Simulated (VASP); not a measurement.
# Er4Se (P4/mmm) in VASP: notebook

Runs on Er4Se. Level: PBE. Tasks: single point, relaxation of cell and atoms.

Everything below comes from runs of VASP 6.6.1. Logs are shortened: lines on timing, memory, paths and dates and some standing lists are left out, and cuts for length are marked.

## (1) The cell of the first run

Symmetry: P4/mmm, No. 123, tetragonal system. Conventional cell: a = 3.504 Å, b = 3.504 Å, c = 11.823 Å, α = 90.00°, β = 90.00°, γ = 90.00°. Er (site symmetry 4mm) has 9 Er at 3.41 to 3.50 Å and 1 Se at 4.20 Å within 4.5 Å. Er (site symmetry 4mm) has 4 Se at 3.04 Å and 9 Er at 3.48 to 3.53 Å within 4.0 Å. Within 4.0 Å of Se (site symmetry 4/mmm) lie 8 Er at 3.04 Å and 4 Se at 3.50 Å.

The cell was generated, and may not be a known phase.

## (2) Single point, PBE

INCAR reads:

```
SYSTEM = Er4Se
PREC = Accurate
ENCUT = 500
EDIFF = 1E-6
ISMEAR = 0
SIGMA = 0.1
LREAL = .False.
LASPH = .True.
NELM = 200
ALGO = Normal
ISIF = 2
LWAVE = .False.
LCHARG = .False.
GGA = PE
NBANDS = 29
GGA_COMPAT = .False.
LMAXMIX = 6
```

KPOINTS reads:

```
regular mesh
0
Gamma
  10 10 4
  0 0 0
```

POSCAR reads:

```
Er4Se
1.0
    3.5039436073      0.0000000000      0.0000000000
    0.0000000000      3.5039436073      0.0000000000
    0.0000000000      0.0000000000     11.8230440838
Er Se
4 1
Direct
    0.5000000000      0.5000000000      0.6443839780
    0.5000000000      0.5000000000      0.3556160220
    0.0000000000      0.0000000000      0.1491728989
    0.0000000000      0.0000000000      0.8508271011
    0.5000000000      0.5000000000      0.0000000000
```

Potentials or basis: VASP PAW PBE potentials, release 64 (Er_3, Se), 4f in core.

Launch:

```bash
> cat potpaw_PBE.64/Er_3/POTCAR potpaw_PBE.64/Se/POTCAR > POTCAR
> mpirun -np 1 vasp_std > vasp.out
```

OUTCAR:

```text
SYSTEM = Er4Se
   PREC = Accurate
   ENCUT = 500
   EDIFF = 1E-6
   ISMEAR = 0
   LREAL = .False.
   LASPH = .True.
   NELM = 200
   ISIF = 2
   GGA = PE

 ion  position               nearest neighbor table
   1  0.500  0.500  0.644-   2 3.41   4 3.48   4 3.48   4 3.48   4 3.48
   2  0.500  0.500  0.356-   1 3.41   3 3.48   3 3.48   3 3.48   3 3.48
   3  0.000  0.000  0.149-   5 3.04   5 3.04   5 3.04   5 3.04   2 3.48   2 3.48   2 3.48   2 3.48
                             4 3.53
   4  0.000  0.000  0.851-   5 3.04   5 3.04   5 3.04   5 3.04   1 3.48   1 3.48   1 3.48   1 3.48
                             3 3.53
   5  0.500  0.500  0.000-   3 3.04   4 3.04   3 3.04   4 3.04   3 3.04   4 3.04   3 3.04   4 3.04

  LATTYP: Found a simple tetragonal cell.
 ALAT       =     3.5039436073
 C/A-ratio  =     3.3742107205

  Lattice vectors:

 A1 = (   3.5039436073,   0.0000000000,   0.0000000000)
 A2 = (   0.0000000000,   3.5039436073,   0.0000000000)
 A3 = (   0.0000000000,   0.0000000000,  11.8230440838)

Analysis of symmetry for initial positions (statically):
=====================================================================
 Subroutine PRICEL returns:
 Original cell was already a primitive cell.

 Routine SETGRP: Setting up the symmetry group for a
 simple tetragonal supercell.

 Subroutine GETGRP returns: Found 16 space group operations
 (whereof 16 operations were pure point group operations)
 out of a pool of 16 trial point group operations.

The static configuration has the point symmetry D_4h.

Analysis of symmetry for dynamics (positions and initial velocities):
=====================================================================
 Subroutine PRICEL returns:
 Original cell was already a primitive cell.

 Routine SETGRP: Setting up the symmetry group for a
 simple tetragonal supercell.

 Subroutine GETGRP returns: Found 16 space group operations
 (whereof 16 operations were pure point group operations)
 out of a pool of 16 trial point group operations.

The dynamic configuration has the point symmetry D_4h.

 Subroutine INISYM returns: Found 16 space group operations
 (whereof 16 operations are pure point group operations),
 and found     1 'primitive' translations

----------------------------------------------------------------------------------------

                                     Primitive cell

  volume of cell :     145.1589

  direct lattice vectors                    reciprocal lattice vectors
     3.503943607  0.000000000  0.000000000     0.285392721  0.000000000  0.000000000
     0.000000000  3.503943607  0.000000000     0.000000000  0.285392721  0.000000000
     0.000000000  0.000000000 11.823044084     0.000000000  0.000000000  0.084580586

  length of vectors
     3.503943607  3.503943607 11.823044084     0.285392721  0.285392721  0.084580586

  position of ions in fractional coordinates (direct lattice)
     0.500000000  0.500000000  0.644383978
     0.500000000  0.500000000  0.355616022
     0.000000000  0.000000000  0.149172899
     0.000000000  0.000000000  0.850827101
     0.500000000  0.500000000  0.000000000

  ion indices of the primitive-cell ions
   primitive index   ion index
                 1           1
                 2           2
                 3           3
                 4           4
                 5           5

----------------------------------------------------------------------------------------

 KPOINTS: regular mesh

Automatic generation of k-mesh.
 Grid dimensions read from file:
 generate k-points for:   10   10    4

 Generating k-lattice:

  Cartesian coordinates                     Fractional coordinates (reciprocal lattice)
     0.028539272  0.000000000  0.000000000     0.100000000  0.000000000  0.000000000
     0.000000000  0.028539272  0.000000000     0.000000000  0.100000000  0.000000000
     0.000000000  0.000000000  0.021145147     0.000000000  0.000000000  0.250000000

  Length of vectors
     0.028539272  0.028539272  0.021145147

  Shift w.r.t. Gamma in fractional coordinates (k-lattice)
     0.000000000  0.000000000  0.000000000

 Subroutine IBZKPT returns following result:
 ===========================================

 Found     63 irreducible k-points:

 Following reciprocal coordinates:
            Coordinates               Weight
  0.000000  0.000000  0.000000      1.000000
  0.100000  0.000000  0.000000      4.000000
  0.200000  0.000000  0.000000      4.000000
  0.300000  0.000000  0.000000      4.000000
  0.400000  0.000000  0.000000      4.000000
  0.500000  0.000000  0.000000      2.000000
[... 16 lines left out ...]
  0.100000  0.000000  0.250000      8.000000
  0.200000  0.000000  0.250000      8.000000
 [... further k-points ...]
   k-points           NKPTS =     63   k-points in BZ     NKDIM =     63   number of bands    NBANDS=     29
   number of dos      NEDOS =    301   number of ions     NIONS =      5
   total plane-waves  NPLWV =  70560
   dimension x,y,z NGX =    28 NGY =   28 NGZ =   90
   dimension x,y,z NGXF=    56 NGYF=   56 NGZF=  180
   ions per type =               4   1
   NGX,Y,Z   is equivalent  to a cutoff of  13.28, 13.28, 12.66 a.u.
   NGXF,Y,Z  is equivalent  to a cutoff of  26.57, 26.57, 25.31 a.u.
 SYSTEM =  Er4Se
   PREC   = accura    normal or accurate (medium, high low for compatibility)
   ISTART =      0    job   : 0-new  1-cont  2-samecut
   ICHARG =      2    charge: 1-file 2-atom 10-const
   ISPIN  =      1    spin polarized calculation?
   LNONCOLLINEAR =      F non collinear calculations
   LSORBIT =      F    spin-orbit coupling
   LASPH  =      T    aspherical Exc in radial PAW
   ENCUT  =  500.0 eV  36.75 Ry    6.06 a.u.   6.39  6.39 21.56*2*pi/ulx,y,z
   NELM   =    200;   NELMIN=  2; NELMDL= -5     # of ELM steps
   EDIFF  = 0.1E-05   stopping-criterion for ELM
   LREAL  =      F    real-space projection
   EDIFFG = 0.1E-04   stopping-criterion for IOM
   NSW    =      0    number of steps for IOM
   IBRION =     -1    ionic relax: 0-MD 1-quasi-New 2-CG
   NFREE  =      0    steps in history (QN), initial steepest desc. (CG)
   ISIF   =      2    stress and relaxation
   ISYM   =      2    0-nonsym 1-usesym 2-fastsym
   POTIM  = 0.5000    time-step for ionic-motion
   TEBEG  =    0.0;   TEEND  =   0.0 temperature during run
   PSTRESS=    0.0 pullay stress
   NELECT =      42.0000    total number of electrons
   NUPDOWN=      -1.0000    fix difference up-down
   EMIN   =  10.00;   EMAX   =-10.00  energy-range for DOS
   EFERMI =   0.00;   METHOD = LEGACY
   ISMEAR =     0;   SIGMA  =   0.10  broadening in eV -4-tet -1-fermi 0-gaus
   EFERMI_NEDOS =   21; number of points for ismear=-14 and -15
   IALGO  =     38    algorithm
   IMIX   =      4    mixing-type and parameters
     AMIX     =   0.40;   BMIX     =  1.00
     AMIX_MAG =   1.60;   BMIX_MAG =  1.00
  volume/ion in A,a.u.               =      29.03       195.92
  Fermi-wavevector in a.u.,A,eV,Ry     =   1.082788  2.046173 15.951876  1.172430
  Thomas-Fermi vector in A             =   2.218838
   LORBIT       =      0    0 simple, 1 ext, 2 COOP (PROOUT), +10 PAW based schemes
   GGA     = PE    functional components
   LHFCALC =     F    Hartree Fock is set to
   AEXX    =    0.0000 exact exchange contribution
   IVDW    =     0    specifies the selected vdW correction
   LEPSILON=     F    determine dielectric tensor
   LRPA    =     F    only Hartree local field effects (RPA)
 non-spin polarized calculation
 Gauss-broadening in eV      SIGMA  =   0.10
  energy-cutoff  :      500.00
  volume of cell :      145.16
 maximum number of plane-waves:      3708
 NGX is ok and might be reduce to    28
   NGX = 13   NGY = 13   NGZ = 43

 number of electron      41.9999989 magnetization

 Free energy of the ion-electron system (eV)
  ---------------------------------------------------
  ext. energy  EPLUGINS =         0.00000000
  ---------------------------------------------------
  free energy    TOTEN  =       -23.53922373 eV

  energy without entropy =      -23.50727648  energy(sigma->0) =      -23.52325011

 E-fermi :   3.4251     XC(G=0):  -9.8122

 val. band max:        3.4077372774   @ k =   0.3000   0.1000   0.2500
 cond. band min:       3.4298406390   @ k =   0.3000   0.0000   0.2500
 fundamental gap:      0.0221033616
 Fermi energy:         3.4250602438

 k-point     1 :       0.0000    0.0000    0.0000
  band No.  band energies     occupation
      1     -21.7446      2.00000
      2     -21.5504      2.00000
      3     -21.4647      2.00000
      4     -21.3690      2.00000
      5     -21.3690      2.00000
      6     -21.3509      2.00000
[... 21 lines left out ...]
     28       6.1851      0.00000
     29       6.3618      0.00000

 k-point     2 :       0.1000    0.0000    0.0000
  band No.  band energies     occupation
      1     -21.7362      2.00000
      2     -21.5464      2.00000
      3     -21.4890      2.00000
      4     -21.3916      2.00000
      5     -21.3763      2.00000
      6     -21.3635      2.00000
[... 21 lines left out ...]
     28       6.0915      0.00000
     29       6.2378      0.00000

 k-point     3 :       0.2000    0.0000    0.0000
  band No.  band energies     occupation
      1     -21.7161      2.00000
      2     -21.5577      2.00000
      3     -21.5443      2.00000
      4     -21.4797      2.00000
      5     -21.3908      2.00000
      6     -21.3692      2.00000
[... 21 lines left out ...]
     28       6.0213      0.00000
     29       6.1655      0.00000

 k-point     4 :       0.3000    0.0000    0.0000
  band No.  band energies     occupation
      1     -21.7033      2.00000
      2     -21.6433      2.00000
      3     -21.5765      2.00000
      4     -21.5760      2.00000
      5     -21.4560      2.00000
      6     -21.4078      2.00000
[... 21 lines left out ...]
     28       5.9506      0.00000
     29       6.0370      0.00000

 k-point     5 :       0.4000    0.0000    0.0000
  band No.  band energies     occupation
      1     -21.7284      2.00000
      2     -21.7011      2.00000
      3     -21.6475      2.00000
      4     -21.6360      2.00000
      5     -21.4898      2.00000
      6     -21.4307      2.00000
[... 21 lines left out ...]
     28       5.6317      0.00000
     29       6.1648      0.00000
[... 510 lines left out ...]
     28       5.6396      0.00000
     29       6.3208      0.00000

 k-point    22 :       0.0000    0.0000    0.2500
  band No.  band energies     occupation
      1     -21.7278      2.00000
      2     -21.6072      2.00000
      3     -21.4059      2.00000
      4     -21.3668      2.00000
      5     -21.3668      2.00000
      6     -21.3538      2.00000
[... 21 lines left out ...]
     28       5.9966      0.00000
     29       6.4797      0.00000

 k-point    23 :       0.1000    0.0000    0.2500
  band No.  band energies     occupation
      1     -21.7201      2.00000
      2     -21.6038      2.00000
      3     -21.4431      2.00000
      4     -21.3966      2.00000
      5     -21.3613      2.00000
      6     -21.3602      2.00000
[... 21 lines left out ...]
     28       5.9694      0.00000
     29       6.3290      0.00000

 k-point    24 :       0.2000    0.0000    0.2500
  band No.  band energies     occupation
      1     -21.7023      2.00000
      2     -21.6042      2.00000
      3     -21.5189      2.00000
      4     -21.4860      2.00000
      5     -21.3730      2.00000
      6     -21.3608      2.00000
[... 21 lines left out ...]
     28       5.8506      0.00000
     29       6.2304      0.00000

 [... further k-points ...]

------------------------ aborting loop because EDIFF is reached ----------------------------------------

  FORCE on cell =-STRESS in cart. coord.  units (eV):
  Direction    XX          YY          ZZ          XY          YZ          ZX
  --------------------------------------------------------------------------------------
  -------------------------------------------------------------------------------------
  Total        0.4626986      0.4626986      0.4869179      0.0000000      0.0000000     -0.0000000
  in kB        5.1069925      5.1069925      5.3743113      0.0000000      0.0000000     -0.0000000
  external PRESSURE =       5.1960988 kB  Pullay stress =       0.0000000 kB

 VOLUME and BASIS-vectors are now :
 -----------------------------------------------------------------------------
  energy-cutoff  :      500.00
  volume of cell :      145.16
      direct lattice vectors                 reciprocal lattice vectors
     3.503943607  0.000000000  0.000000000     0.285392721  0.000000000  0.000000000
     0.000000000  3.503943607  0.000000000     0.000000000  0.285392721  0.000000000
     0.000000000  0.000000000 11.823044084     0.000000000  0.000000000  0.084580586

 POSITION                                       TOTAL-FORCE (eV/Angst)
 -----------------------------------------------------------------------------------
      1.75197      1.75197      7.61858         0.000000     -0.000000     -0.036569
      1.75197      1.75197      4.20446        -0.000000     -0.000000      0.036569
      0.00000      0.00000      1.76368         0.000000      0.000000      0.009341
      0.00000      0.00000     10.05937         0.000000      0.000000     -0.009341
      1.75197      1.75197      0.00000         0.000000      0.000000      0.000000
 -----------------------------------------------------------------------------------
    total drift:                                0.000000      0.000000     -0.000000

  FREE ENERGIE OF THE ION-ELECTRON SYSTEM (eV)
  ---------------------------------------------------
  free  energy   TOTEN  =       -23.5392237333 eV

  energy  without entropy=      -23.5072764847  energy(sigma->0) =      -23.52325011
```

Wall time 2.8 min (1 thread of Intel Xeon 6975P-C (Granite Rapids), shared host); peak memory 0.38 GiB.

What came out:

```yaml
Free_energy: -23.5392 eV
Pressure: 0.5 GPa
Largest_force: 0.037 eV/Å
Band_gap_on_the_k_mesh: zero (bands 21 and 22 overlap by 0.45 eV)
```

Forces in eV/Å, atoms in the order of the input:
```
Er   0.000  0.000 -0.037
Er   0.000  0.000  0.037
Er   0.000  0.000  0.009
Er   0.000  0.000 -0.009
Se   0.000  0.000  0.000
```

Levels at points of the mesh, in eV from the Fermi level:
```csv
k point,band 17,band 18,band 19,band 20,band 21,band 22,band 23,band 24,band 25,band 26
"(0.00, 0.00, 0.00)",-2.42,-2.42,-1.81,-0.90,-0.44,-0.30,0.53,0.92,1.16,1.18
"(0.50, 0.00, 0.00)",-2.10,-1.78,-1.35,-0.94,-0.23,0.63,0.78,0.98,1.24,1.45
"(0.50, 0.50, 0.00)",-1.53,-0.74,-0.72,-0.22,-0.22,0.05,0.05,0.49,2.00,2.00
"(0.00, 0.00, 0.50)",-2.42,-2.42,-1.52,-0.85,-0.54,-0.03,0.62,0.83,0.91,1.13
"(0.50, 0.00, 0.50)",-2.10,-1.86,-1.48,-0.58,-0.49,0.57,0.96,0.99,1.12,1.48
"(0.50, 0.50, 0.50)",-1.26,-1.19,-0.35,-0.35,-0.32,0.27,0.27,0.70,0.80,1.71
```

Caveat: spin-orbit coupling is left out, which moves the levels of the heavy elements; the 4f electrons are frozen in the core, so they carry no moment and show no levels; the run has no spin polarisation.

## (3) Relaxation of cell and atoms, PBE

This run uses another cell than the first one, of 29.13 Å³/atom.

INCAR reads:

```
PREC = Accurate
ENCUT = 500
EDIFF = 1E-7
ISMEAR = 0
SIGMA = 0.1
LREAL = False
LASPH = True
NELM = 200
ALGO = Normal
ISIF = 3
LWAVE = False
LCHARG = False
GGA = PE
IBRION = 2
NSW = 100
EDIFFG = -0.01
GGA_COMPAT = False
NELMIN = 4
LMAXMIX = 6
```

KPOINTS reads:

```
Automatic mesh
0
Gamma
  10 10 4
```

POSCAR reads:

```
Er4Se
1.0
    3.5126058975      0.0000000000      0.0000000000
    0.0000000000      3.5126058975      0.0000000000
    0.0000000000      0.0000000000     11.8058488818
Er Se
4 1
Direct
    0.5000000000      0.5000000000      0.6454557605
    0.5000000000      0.5000000000      0.3545442395
    0.0000000000      0.0000000000      0.1488973778
    0.0000000000      0.0000000000      0.8511026222
    0.5000000000      0.5000000000      0.0000000000
```

Potentials or basis: VASP PAW PBE potentials, release 64 (Er_3, Se), 4f in core.

Launch:

```bash
> cat potpaw_PBE.64/Er_3/POTCAR potpaw_PBE.64/Se/POTCAR > POTCAR
> mpirun -np 1 vasp_std > vasp.out
```

It took 10 min on 1 thread of AMD EPYC 9R45 (Zen 5), shared host; peak memory 0.36 GiB.

Results (log left out):

```yaml
Free_energy: -23.5417 eV
Relaxed_volume: 29.32 Å³/atom
Relaxed_cell: a = 3.515 Å, b = 3.515 Å, c = 11.868 Å, α = 90.00°, β = 90.00°, γ = 90.00°
Space_group_after_relaxing_to_0.1_Å: P4/mmm (No. 123)
Energy_gained_by_relaxing: 0.5 meV/atom
Ionic_steps: 7
Pressure_after_relaxing: 0.0 GPa
Largest_force_after_relaxing: 0.007 eV/Å
Band_gap_on_the_k_mesh: zero (bands 21 and 22 overlap by 0.45 eV)
```

Forces in eV/Å, atoms in the order of the input:
```
Er   0.000  0.000  0.006
Er   0.000  0.000 -0.006
Er   0.000  0.000  0.007
Er   0.000  0.000 -0.007
Se   0.000  0.000  0.000
```

Step by step:
| step | energy change (eV) | largest force (eV/Å) | pressure (GPa) | volume (Å³) |
| --- | --- | --- | --- | --- |
| 1 | 0.0000 | 0.0810 | 0.43 | 145.67 |
| 2 | -0.0019 | 0.0262 | -0.17 | 147.31 |
| 3 | -0.0020 | 0.0379 | -0.05 | 146.95 |
| 4 | -0.0023 | 0.0319 | -0.03 | 146.88 |
| 5 | -0.0026 | 0.0176 | 0.00 | 146.71 |
| 6 | -0.0027 | 0.0108 | 0.00 | 146.67 |
| 7 | -0.0027 | 0.0068 | 0.00 | 146.61 |

Final structure:
```yaml
crystal:
  lattice:
    - [3.51475, 0.00000, 0.00000]
    - [0.00000, 3.51475, 0.00000]
    - [0.00000, 0.00000, 11.86761]
  atoms:
    - { symbol: Er, position: [0.50000, 0.50000, 0.64416] }
    - { symbol: Er, position: [0.50000, 0.50000, 0.35584] }
    - { symbol: Er, position: [0.00000, 0.00000, 0.14928] }
    - { symbol: Er, position: [0.00000, 0.00000, 0.85072] }
    - { symbol: Se, position: [0.50000, 0.50000, 0.00000] }
```

Levels at points of the mesh, in eV from the Fermi level:
```tsv
k point	band 17	band 18	band 19	band 20	band 21	band 22	band 23	band 24	band 25
(0.00, 0.00, 0.00)	-2.41	-2.41	-1.81	-0.88	-0.43	-0.31	0.53	0.89	1.16
(0.50, 0.00, 0.00)	-2.09	-1.78	-1.36	-0.94	-0.24	0.63	0.77	0.97	1.22
(0.50, 0.50, 0.00)	-1.51	-0.73	-0.72	-0.22	-0.22	0.05	0.05	0.48	1.97
(0.00, 0.00, 0.50)	-2.41	-2.41	-1.50	-0.83	-0.53	-0.04	0.59	0.83	0.91
(0.50, 0.00, 0.50)	-2.09	-1.85	-1.48	-0.59	-0.49	0.58	0.94	0.98	1.12
(0.50, 0.50, 0.50)	-1.25	-1.17	-0.34	-0.34	-0.32	0.27	0.27	0.68	0.79
```

Caveat: spin-orbit coupling is left out, which moves the levels of the heavy elements; the 4f electrons are frozen in the core, so they carry no moment and show no levels; the run has no spin polarisation.

The gap in the log of VASP goes by the Fermi energy; the results here count the filled bands.